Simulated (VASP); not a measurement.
Input of a VASP 6.6.1 run:

File INCAR:

```
  ALGO = Normal
  DIPOL = 0.5 0.5 0.500
  EDIFF = 1E-6
  EDIFFG = -0.04
  ENCUT = 520
  GGA = PE
  IBRION = 2
  IDIPOL = 3
  ISIF = 2
  ISMEAR = 0
  IVDW = 12
  LASPH = T
  LCHARG = F
  LDIPOL = T
  LREAL = F
  LWAVE = F
  NELM = 60
  NSW = 60
  PREC = Accurate
  SIGMA = 0.05
```

The input KPOINTS:

```
k-points
0
Gamma
  9 9 1
```

File POSCAR:

```
WS2
1.0
    3.1593423848      0.0000000000      0.0000000000
   -1.5796711924      2.7360707645      0.0000000000
    0.0000000000      0.0000000000     23.1521405912
S W
2 1
Direct
    0.6666666667      0.3333333333      0.4319255043
    0.6666666667      0.3333333333      0.5680744957
    0.3333333333      0.6666666667      0.4999999995
```

Potentials or basis: VASP PAW PBE potentials, release 64 (S, W_sv).

Command:

```console
$ cat potpaw_PBE.64/S/POTCAR potpaw_PBE.64/W_sv/POTCAR > POTCAR
$ mpirun -np 1 vasp_std > vasp.out
```

(1) What does it give for the dispersion energy per atom?

(2) What does it give for the band gap on the k mesh?

Results:

(1) -0.310 eV.

(2) 1.92 eV.

Caveat: the relaxation stopped at its first step, so nothing moved; spin-orbit coupling is left out, which moves the levels of the heavy elements.

The PBE+D3(BJ) relaxation behind this (3 atoms in its input) took 2 min of wall time on one MPI rank of AMD EPYC 7R43 (Zen 3). The host was shared with other jobs, which can slow a run.
